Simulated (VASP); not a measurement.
# BaTiO3 (P4mm) in VASP: relaxation of cell and atoms with PBE

Aim: the relaxation of cell and atoms of BaTiO3 with PBE.

Everything below comes from runs of VASP 6.6.1. Logs are shortened: lines on timing, memory, paths and dates and some standing lists are left out, and cuts for length are marked.

## Step 1: The cell of the first run

The structure is tetragonal, space group P4mm (No. 99). The conventional cell has a = 4.000 Å, b = 4.000 Å, c = 4.018 Å, α = 90.00°, β = 90.00°, γ = 90.00°. Ba (site symmetry 4mm) has 12 O at 2.79 to 2.88 Å and 8 Ti at 3.45 to 3.49 Å within 3.7 Å. Ti (site symmetry 4mm) has 6 O at 1.89 to 2.13 Å within 2.5 Å. O (site symmetry 4mm) has 2 Ti at 1.89 to 2.13 Å within 2.5 Å. O (site symmetry 2mm) has 2 Ti at 2.00 Å and 4 Ba at 2.79 to 2.88 Å and 8 O at 2.83 to 2.84 Å within 2.9 Å.

## Step 2: Relaxation of cell and atoms, PBE, collinear spin

The input, INCAR:

```
PREC = Accurate
ENCUT = 600
EDIFF = 1E-7
ISMEAR = 0
SIGMA = 0.05
LREAL = F
LASPH = T
NELM = 150
ALGO = Normal
ISIF = 3
LWAVE = F
LCHARG = F
ISPIN = 2
MAGMOM = 0 1 0 0 0
LORBIT = 11
LMAXMIX = 4
GGA = PE
IBRION = 2
NSW = 80
EDIFFG = -0.01
KPAR = 4
```

The input, KPOINTS:

```
regular mesh
0
Gamma
  8 8 8
```

The input, POSCAR:

```
BaTiO3
1.0
    3.9998000000      0.0000000000      0.0000000000
    0.0000000000      3.9998000000      0.0000000000
    0.0000000000      0.0000000000      4.0180000000
Ba Ti O
1 1 3
Direct
    0.0000000000      0.0000000000      0.0000000000
    0.5000000000      0.5000000000      0.4900000000
    0.5000000000      0.5000000000      0.0190000000
    0.5000000000      0.0000000000      0.5170000000
    0.0000000000      0.5000000000      0.5170000000
```

Potentials or basis: VASP PAW PBE potentials, release 64 (Ba_sv, Ti_sv, O).

Command:

```
$ cat potpaw_PBE.64/Ba_sv/POTCAR potpaw_PBE.64/Ti_sv/POTCAR potpaw_PBE.64/O/POTCAR > POTCAR
$ mpirun -np 4 vasp_std > vasp.out
```

OUTCAR:

```text
PREC = Accurate
   ENCUT = 600
   EDIFF = 1E-7
   ISMEAR = 0
   LREAL = F
   LASPH = T
   NELM = 150
   ISIF = 3
   ISPIN = 2
   LORBIT = 11
   GGA = PE
   IBRION = 2
   NSW = 80
   EDIFFG = -0.01

 ion  position               nearest neighbor table
   1  0.000  0.000  0.000-   4 2.79   5 2.79   5 2.79   4 2.79   3 2.83   3 2.83   3 2.83   3 2.83
                             4 2.88   5 2.88   5 2.88   4 2.88   2 3.45   2 3.45   2 3.45   2 3.45
   2  0.500  0.500  0.490-   3 1.89   4 2.00   5 2.00   4 2.00   5 2.00   3 2.13   1 3.45   1 3.45
                             1 3.45   1 3.45   1 3.49   1 3.49   1 3.49   1 3.49
   3  0.500  0.500  0.019-   2 1.89   2 2.13   1 2.83   1 2.83   1 2.83   1 2.83
   4  0.500  0.000  0.517-   2 2.00   2 2.00   1 2.79   1 2.79   1 2.88   1 2.88
   5  0.000  0.500  0.517-   2 2.00   2 2.00   1 2.79   1 2.79   1 2.88   1 2.88

  LATTYP: Found a simple tetragonal cell.
 ALAT       =     3.9998000000
 C/A-ratio  =     1.0045502275

  Lattice vectors:

 A1 = (   3.9998000000,   0.0000000000,   0.0000000000)
 A2 = (   0.0000000000,   3.9998000000,   0.0000000000)
 A3 = (   0.0000000000,   0.0000000000,   4.0180000000)

Analysis of symmetry for initial positions (statically):
=====================================================================
 Subroutine PRICEL returns:
 Original cell was already a primitive cell.

 Routine SETGRP: Setting up the symmetry group for a
 simple tetragonal supercell.

 Subroutine GETGRP returns: Found  8 space group operations
 (whereof  8 operations were pure point group operations)
 out of a pool of 16 trial point group operations.

The static configuration has the point symmetry C_4v.

Analysis of symmetry for dynamics (positions and initial velocities):
=====================================================================
 Subroutine PRICEL returns:
 Original cell was already a primitive cell.

 Routine SETGRP: Setting up the symmetry group for a
 simple tetragonal supercell.

 Subroutine GETGRP returns: Found  8 space group operations
 (whereof  8 operations were pure point group operations)
 out of a pool of 16 trial point group operations.

The dynamic configuration has the point symmetry C_4v.

Analysis of structural, dynamic, and magnetic symmetry:
=====================================================================
 Subroutine PRICEL returns:
 Original cell was already a primitive cell.

 Routine SETGRP: Setting up the symmetry group for a
 simple tetragonal supercell.

 Subroutine GETGRP returns: Found  8 space group operations
 (whereof  8 operations were pure point group operations)
 out of a pool of 16 trial point group operations.

The overall configuration has the point symmetry C_4v.

 Subroutine INISYM returns: Found  8 space group operations
 (whereof  8 operations are pure point group operations),
 and found     1 'primitive' translations

----------------------------------------------------------------------------------------

                                     Primitive cell

  volume of cell :      64.2816

  direct lattice vectors                    reciprocal lattice vectors
     3.999800000  0.000000000  0.000000000     0.250012501  0.000000000  0.000000000
     0.000000000  3.999800000  0.000000000     0.000000000  0.250012501  0.000000000
     0.000000000  0.000000000  4.018000000     0.000000000  0.000000000  0.248880040

  length of vectors
     3.999800000  3.999800000  4.018000000     0.250012501  0.250012501  0.248880040

  position of ions in fractional coordinates (direct lattice)
     0.000000000  0.000000000  0.000000000
     0.500000000  0.500000000  0.490000000
     0.500000000  0.500000000  0.019000000
     0.500000000  0.000000000  0.517000000
     0.000000000  0.500000000  0.517000000

  ion indices of the primitive-cell ions
   primitive index   ion index
                 1           1
                 2           2
                 3           3
                 4           4
                 5           5

----------------------------------------------------------------------------------------

 KPOINTS: regular mesh

Automatic generation of k-mesh.
 Grid dimensions read from file:
 generate k-points for:    8    8    8

 Generating k-lattice:

[... 40 lines left out ...]
  0.375000  0.125000  0.125000     16.000000
  0.500000  0.125000  0.125000      8.000000
 [... further k-points ...]
   k-points           NKPTS =     75   k-points in BZ     NKDIM =     75   number of bands    NBANDS=     25
   number of dos      NEDOS =    301   number of ions     NIONS =      5
   total plane-waves  NPLWV =  32768
   dimension x,y,z NGX =    32 NGY =   32 NGZ =   32
   dimension x,y,z NGXF=    64 NGYF=   64 NGZF=   64
   ions per type =               1   1   3
   NGX,Y,Z   is equivalent  to a cutoff of  13.30, 13.30, 13.24 a.u.
   NGXF,Y,Z  is equivalent  to a cutoff of  26.60, 26.60, 26.48 a.u.
 SYSTEM =  unknown system
   PREC   = accura    normal or accurate (medium, high low for compatibility)
   ISTART =      0    job   : 0-new  1-cont  2-samecut
   ICHARG =      2    charge: 1-file 2-atom 10-const
   ISPIN  =      2    spin polarized calculation?
   LNONCOLLINEAR =      F non collinear calculations
   LSORBIT =      F    spin-orbit coupling
   LASPH  =      T    aspherical Exc in radial PAW
   ENCUT  =  600.0 eV  44.10 Ry    6.64 a.u.   7.99  7.99  8.02*2*pi/ulx,y,z
   NELM   =    150;   NELMIN=  2; NELMDL= -5     # of ELM steps
   EDIFF  = 0.1E-06   stopping-criterion for ELM
   LREAL  =      F    real-space projection
   EDIFFG = -.1E-01   stopping-criterion for IOM
   NSW    =     80    number of steps for IOM
   IBRION =      2    ionic relax: 0-MD 1-quasi-New 2-CG
   NFREE  =      1    steps in history (QN), initial steepest desc. (CG)
   ISIF   =      3    stress and relaxation
   ISYM   =      2    0-nonsym 1-usesym 2-fastsym
   POTIM  = 0.5000    time-step for ionic-motion
   TEBEG  =    0.0;   TEEND  =   0.0 temperature during run
   PSTRESS=    0.0 pullay stress
   NELECT =      40.0000    total number of electrons
   NUPDOWN=      -1.0000    fix difference up-down
   EMIN   =  10.00;   EMAX   =-10.00  energy-range for DOS
   EFERMI =   0.00;   METHOD = LEGACY
   ISMEAR =     0;   SIGMA  =   0.05  broadening in eV -4-tet -1-fermi 0-gaus
   EFERMI_NEDOS =   21; number of points for ismear=-14 and -15
   IALGO  =     38    algorithm
   IMIX   =      4    mixing-type and parameters
     AMIX     =   0.40;   BMIX     =  1.00
     AMIX_MAG =   1.60;   BMIX_MAG =  1.00
  volume/ion in A,a.u.               =      12.86        86.76
  Fermi-wavevector in a.u.,A,eV,Ry     =   1.397653  2.641181 26.578078  1.953434
  Thomas-Fermi vector in A             =   2.520888
   LORBIT       =     11    0 simple, 1 ext, 2 COOP (PROOUT), +10 PAW based schemes
   GGA     = PE    functional components
   LHFCALC =     F    Hartree Fock is set to
   AEXX    =    0.0000 exact exchange contribution
   IVDW    =     0    specifies the selected vdW correction
   LEPSILON=     F    determine dielectric tensor
   LRPA    =     F    only Hartree local field effects (RPA)
 conjugate gradient relaxation of ions
 spin polarized calculation
 Gauss-broadening in eV      SIGMA  =   0.05
  energy-cutoff  :      600.00
  volume of cell :       64.28
 maximum number of plane-waves:      2176
 NGX is ok and might be reduce to    32

--------------------------------------- Ionic step        1  -------------------------------------------

 number of electron      39.9999999 magnetization      -0.0000116

 number of electron      39.9999999 magnetization       0.0000015

 Free energy of the ion-electron system (eV)
  ---------------------------------------------------
  ext. energy  EPLUGINS =         0.00000000
  ---------------------------------------------------
  free energy    TOTEN  =       -39.98912172 eV

  energy without entropy =      -39.98912172  energy(sigma->0) =      -39.98912172

------------------------ aborting loop because EDIFF is reached ----------------------------------------

  FORCE on cell =-STRESS in cart. coord.  units (eV):
  Direction    XX          YY          ZZ          XY          YZ          ZX
  --------------------------------------------------------------------------------------
  -------------------------------------------------------------------------------------
  Total        1.4971972      1.4971972      1.8679629      0.0000000      0.0000000      0.0000000
  in kB       37.3166885     37.3166885     46.5577889      0.0000000      0.0000000      0.0000000
  external PRESSURE =      40.3970553 kB  Pullay stress =       0.0000000 kB
[... 102 lines left out ...]
  FREE ENERGIE OF THE ION-ELECTRON SYSTEM (eV)
  ---------------------------------------------------
  free  energy   TOTEN  =       -40.0132864706 eV

  energy  without entropy=      -40.0132864706  energy(sigma->0) =      -40.01328647

[... ionic steps 4 to 15 ...]

--------------------------------------- Ionic step       16  -------------------------------------------

 number of electron      39.9999995 magnetization       0.0000000

 number of electron      39.9999995 magnetization      -0.0000000
[... 79 lines left out ...]
 number of electron      39.9999994 magnetization       0.0000000

 number of electron      39.9999994 magnetization      -0.0000000

 Free energy of the ion-electron system (eV)
  ---------------------------------------------------
  ext. energy  EPLUGINS =         0.00000000
  ---------------------------------------------------
  free energy    TOTEN  =       -40.04560581 eV

  energy without entropy =      -40.04560581  energy(sigma->0) =      -40.04560581

 E-fermi :   3.9459     XC(G=0): -10.9732

 val. band max:        3.6844805365   @ k =   0.5000   0.5000   0.5000
 cond. band min:       5.4523716930   @ k =   0.0000   0.0000   0.0000
 fundamental gap:      1.7678911565
 Fermi energy:         3.9458678937

 spin component 1

 k-point     1 :       0.0000    0.0000    0.0000
  band No.  band energies     occupation
      1     -53.0050      1.00000
      2     -29.3368      1.00000
      3     -29.1983      1.00000
      4     -29.1983      1.00000
      5     -21.5446      1.00000
      6     -13.3184      1.00000
[... 661 lines left out ...]
     24       8.1685      0.00000
     25       9.4557      0.00000

 [... further k-points ...]

 spin component 2

 k-point     1 :       0.0000    0.0000    0.0000
  band No.  band energies     occupation
      1     -53.0050      1.00000
      2     -29.3368      1.00000
      3     -29.1983      1.00000
      4     -29.1983      1.00000
      5     -21.5446      1.00000
      6     -13.3184      1.00000
[... 695 lines left out ...]
  FREE ENERGIE OF THE ION-ELECTRON SYSTEM (eV)
  ---------------------------------------------------
  free  energy   TOTEN  =       -40.0456058060 eV

  energy  without entropy=      -40.0456058060  energy(sigma->0) =      -40.04560581

 reached required accuracy - stopping structural energy minimisation

 total charge

# of ion       s       p       d       tot
------------------------------------------
    1        2.005   5.645   0.301   7.950
    2        2.216   6.257   1.764  10.237
    3        1.567   3.454   0.000   5.021
    4        1.559   3.458   0.000   5.017
    5        1.559   3.458   0.000   5.017
--------------------------------------------------
tot          8.907  22.271   2.065  33.243

 magnetization (x)

# of ion       s       p       d       tot
------------------------------------------
    1       -0.000  -0.000  -0.000  -0.000
    2       -0.000   0.000  -0.000  -0.000
    3       -0.000   0.000   0.000   0.000
    4       -0.000   0.000   0.000   0.000
    5       -0.000   0.000   0.000   0.000
--------------------------------------------------
tot         -0.000   0.000  -0.000  -0.000
```

It took 25 min on 4 MPI ranks of Oxide Virtual Turin-like, shared host; peak memory 0.37 GiB.

Results:

- Free energy: -40.0456 eV
- Relaxed volume: 13.47 Å³/atom
- Relaxed cell: a = 3.996 Å, b = 3.996 Å, c = 4.219 Å, α = 90.00°, β = 90.00°, γ = 90.00°
- Space group after relaxing (to 0.1 Å): P4mm (No. 99)
- Energy gained by relaxing: 11.3 meV/atom
- Ionic steps: 18
- Pressure after relaxing: 0.1 GPa
- Largest force after relaxing: 0.006 eV/Å
- Band gap on the k mesh: 1.77 eV (least direct gap 2.34 eV)
- Net moment: 0.00 μB per cell
- Valence electrons inside the program's atomic spheres: Ba 7.95; Ti 10.24; O 5.02

Forces in eV/Å, atoms in the order of the input:
```
Ba   0.000  0.000 -0.002
Ti   0.000  0.000 -0.006
O    0.000  0.000 -0.005
O    0.000  0.000  0.006
O    0.000  0.000  0.006
```

Step by step:
```csv
step,energy change (eV),largest force (eV/Å),pressure (GPa),volume (Å³)
1,0.0000,0.2767,4.04,64.28
2,-0.0134,0.4542,-3.15,67.34
3,-0.0242,0.3757,-0.43,66.09
4,-0.0337,0.2259,-0.19,66.20
5,-0.0400,0.1169,0.41,66.37
6,-0.0463,0.1177,0.04,66.74
7,-0.0505,0.1741,-0.43,67.42
8,-0.0536,0.1304,0.31,67.08
9,-0.0538,0.1151,0.56,66.97
10,-0.0557,0.1117,-0.08,67.26
11,-0.0557,0.1286,-0.19,67.31
12,-0.0561,0.0848,0.19,67.28
13,-0.0563,0.0287,0.05,67.29
14,-0.0564,0.0135,0.01,67.33
15,-0.0564,0.0163,-0.01,67.36
16,-0.0564,0.0109,0.04,67.35
17,-0.0565,0.0096,0.11,67.35
18,-0.0565,0.0061,0.08,67.37
```

Final structure:
```yaml
crystal:
  lattice:
    - [3.99578, 0.00000, 0.00000]
    - [0.00000, 3.99578, 0.00000]
    - [0.00000, 0.00000, 4.21948]
  atoms:
    - { symbol: Ba, position: [0.00000, 0.00000, 0.99083] }
    - { symbol: Ti, position: [0.50000, 0.50000, 0.47198] }
    - { symbol: O, position: [0.50000, 0.50000, 0.04151] }
    - { symbol: O, position: [0.50000, 0.00000, 0.51934] }
    - { symbol: O, position: [0.00000, 0.50000, 0.51934] }
```

Caveat: spin-orbit coupling is left out, which moves the levels of the heavy elements. A k mesh can miss the band edges.
